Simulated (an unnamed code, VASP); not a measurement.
W2Cl in VASP and in the unnamed code

```xyz
6
Lattice="0.0000 3.8299 3.8299 3.8299 0.0000 3.8299 3.8299 3.8299 0.0000" Properties=species:S:1:pos:R:3 pbc="T T T"
W     4.7874    4.7874    4.7874
W     4.7874    2.8724    2.8724
W     2.8724    2.8724    4.7874
W     2.8724    4.7874    2.8724
Cl    0.0000    0.0000    0.0000
Cl    1.9150    1.9150    1.9150
```

Alike in both runs: functional PBE; k mesh 4 × 4 × 4; occupations gaussian, width 0.1 eV; no spin polarisation.

The unnamed code relaxed the structure, and its values are those at the end. VASP's run is a single point on that final structure, the one shown.

```csv
,VASP,unnamed code
version,VASP 6.6.1,unnamed code
potentials or method,"VASP PAW PBE potentials, release 64 (W_sv, Cl)","scalar-relativistic, plane waves, PAW"
plane-wave cutoff (eV),520,420
valence electrons in the cell,70,70
```

```tsv
	VASP	unnamed code	unnamed code less VASP
gap on the k mesh at the Fermi level (eV)	none	none	-
pressure (GPa)	0.3	0.0	-0.30
```

A gap of «none» marks a metal or a gap that the smearing closes.

Neither program's run includes spin-orbit coupling.

Cost of the runs:

- unnamed code: 4.7 s of wall time on 1 thread of an AMD EPYC 9R45 (Zen 5), started by `dft run input.yaml --threads 1 --pin off --max-ram 2560MiB --backend cpu --events-out ev --progress --plain --runs-dir out`.

Each time is that of a single run on a host shared with other jobs, which can slow it. The unnamed code's time covers its whole relaxation, of 5 steps. The unnamed code was a development build. These times show the scale of the cost.
